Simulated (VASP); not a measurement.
Here is a VASP 6.6.1 calculation.

INCAR

```
ALGO = Normal
EDIFF = 1E-6
ENCUT = 510
GGA = PS
GGA_COMPAT = F
ISIF = 2
ISMEAR = -1
LASPH = T
LCHARG = T
LELF = T
LREAL = F
LVHAR = T
LWAVE = F
NBANDS = 38
NELM = 120
PREC = Accurate
SIGMA = 0.05
```

Contents of KPOINTS:

```
k-points
0
Gamma
  8 8 6
```

The input POSCAR:

```
As
1.0
    1.8250000000     -5.5000000000      0.0000000000
    1.8250000000      5.5000000000      0.0000000000
    0.0000000000      0.0000000000      4.4700000000
As
4
Direct
    0.3900000000      0.6100000000      0.5600000000
    0.8900000000      0.1100000000      0.9400000000
    0.6100000000      0.3900000000      0.4400000000
    0.1100000000      0.8900000000      0.0600000000
```

Potentials or basis: VASP PAW PBE potentials, release 64 (As_d).

Command:

```sh
$ cat potpaw_PBE.64/As_d/POTCAR > POTCAR
$ mpirun -np 1 vasp_std > vasp.out
```

Task: Predict the largest force.

Result: 0.111 eV/Å.

Task: Estimate the pressure.

Result: -0.2 GPa.

Forces on the atoms (eV/Å):
```
As   0.000  0.061  0.093
As   0.000  0.061 -0.093
As   0.000 -0.061 -0.093
As   0.000 -0.061  0.093
```

Caveat: the PAW data sets were made with another functional, which shifts forces and pressure a little.

Cost: the PBEsol single point behind this (4 atoms in its input) took 3.3 min of wall time on one MPI rank of AMD EPYC 9R45 (Zen 5). The host was shared with other jobs.
